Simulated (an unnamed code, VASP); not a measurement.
Sn3As2 in VASP and in the unnamed code

```
Sn As
1.0
     3.85346    2.22480    5.54172
    -3.85346    2.22480    5.54172
     0.00000   -4.44959    5.54172
Sn As
6 4
Direct
  0.01794 0.48206 0.75000
  0.75000 0.01794 0.48206
  0.48206 0.75000 0.01794
  0.98206 0.51794 0.25000
  0.25000 0.98206 0.51794
  0.51794 0.25000 0.98206
  0.87612 0.87612 0.87612
  0.62388 0.62388 0.62388
  0.12388 0.12388 0.12388
  0.37612 0.37612 0.37612
```

Alike in both runs: functional PBE; k mesh 3 × 3 × 3; occupations gaussian, width 0.1 eV; no spin polarisation.

The unnamed code relaxed the structure, and its values are those at the end. VASP's run is a single point on that final structure, the one shown.

|  | VASP | unnamed code |
| --- | --- | --- |
| version | VASP 6.6.1 | unnamed code |
| potentials or method | VASP PAW PBE potentials, release 64 (Sn_d, As) | scalar-relativistic, plane waves, PAW |
| plane-wave cutoff (eV) | 520 | 420 |
| valence electrons in the cell | 104 | 144 |

|  | VASP | unnamed code | unnamed code less VASP |
| --- | --- | --- | --- |
| gap on the k mesh at the Fermi level (eV) | none | none | - |
| pressure (GPa) | 0.2 | 0.2 | -0.01 |

A gap of «none» marks a metal or a gap that the smearing closes. The functional is the same, so the differences come from potentials, cutoffs and numerics. VASP's potentials hold 104 valence electrons a cell and the unnamed code's 144, so a difference there can come from the potentials and not from the codes.

Time and hardware:

|  | VASP | unnamed code |
| --- | --- | --- |
| wall time | not given | 170 s |
| run on | 1 core | 1 thread |
| processor | Intel Xeon Platinum 8375C (Ice Lake) | Intel Xeon Platinum 8259CL (Skylake/Cascade Lake) |
| launch command | `mpirun -np 1 vasp_std > vasp.out` | `dft run input.yaml --threads 1 --pin off --max-ram 2560MiB --backend cpu --events-out ev --progress --plain --runs-dir out` |

Each run was timed once on a host shared with other jobs, which can slow it. The unnamed code's time covers its whole relaxation, of 13 steps. The unnamed code was a development build.
